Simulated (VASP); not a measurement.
Here is a VASP 6.6.1 calculation.

POSCAR

```
Fe
1.0
    2.7785376220      0.0000000000      0.0000000000
   -1.3892688110      2.4062841661      0.0000000000
    0.0000000000      0.0000000000      7.5675618161
Fe
4
Direct
    0.0000000000      0.0000000000      0.2500000000
    0.0000000000      0.0000000000      0.7500000000
    0.3333333333      0.6666666667      0.7500000000
    0.6666666667      0.3333333333      0.2500000000
```

INCAR.step1

```
SYSTEM = Fe
PREC     = Accurate       ! precision mode
ENCUT    = 600            ! plane-wave cutoff, eV
ISMEAR   = 0              ! smearing method
SIGMA    = 0.1            ! smearing width, eV
LREAL    = .FALSE.        ! projectors in reciprocal space
LASPH    = .TRUE.         ! aspherical terms in the spheres
NELM     = 100            ! most SCF steps
GGA      = PE             ! functional
ALGO     = Normal         ! electronic algorithm
EDIFF    = 1E-4           ! SCF threshold, eV
LWAVE    = .TRUE.         ! write WAVECAR
LCHARG   = .FALSE.        ! write CHGCAR
```

The input INCAR.step2:

```
SYSTEM = Fe
PREC     = Accurate       ! precision mode
ENCUT    = 600            ! plane-wave cutoff, eV
EDIFF    = 1E-6           ! SCF threshold, eV
ISMEAR   = 0              ! smearing method
SIGMA    = 0.1            ! smearing width, eV
LREAL    = .FALSE.        ! projectors in reciprocal space
LASPH    = .TRUE.         ! aspherical terms in the spheres
NELM     = 100            ! most SCF steps
ALGO     = Normal         ! electronic algorithm
ISIF     = 3              ! what is computed and relaxed
LWAVE    = .FALSE.        ! write WAVECAR
LCHARG   = .FALSE.        ! write CHGCAR
METAGGA  = R2SCAN         ! meta-GGA
LMIXTAU  = .TRUE.       
IBRION   = 2              ! ionic algorithm
NSW      = 90             ! ionic steps
EDIFFG   = -0.04          ! ionic threshold
ISTART   = 1
```

Contents of KPOINTS:

```
Automatic mesh
0
G
  9 9 2
  0 0 0
```

Potentials or basis: VASP PAW PBE potentials, release 64 (Fe).

Launch:

```sh
$ cat potpaw_PBE.64/Fe/POTCAR > POTCAR
$ cp INCAR.step1 INCAR
$ mpirun -np 1 vasp_std > vasp.out
$ cp INCAR.step2 INCAR
$ mpirun -np 1 vasp_std > vasp.out
```

(1) Predict the relaxed cell.

(2) What does it give for the relaxed volume?

## Answers

(1) a = 3.653 Å, b = 3.653 Å, c = 4.252 Å, α = 90.00°, β = 90.00°, γ = 120.00°.

(2) 12.29 Å³/atom.

Caveat: the k points lie up to 0.74 Å⁻¹ apart in the final cell; the PAW data sets were made with another functional, which shifts forces and pressure a little; the run has no spin polarisation.

Run time: the r2SCAN cell relaxation behind this (4 atoms in its input) took 70 min of wall time on one MPI rank of AMD EPYC 7R43 (Zen 3). The host was shared with other jobs, which can slow a run.
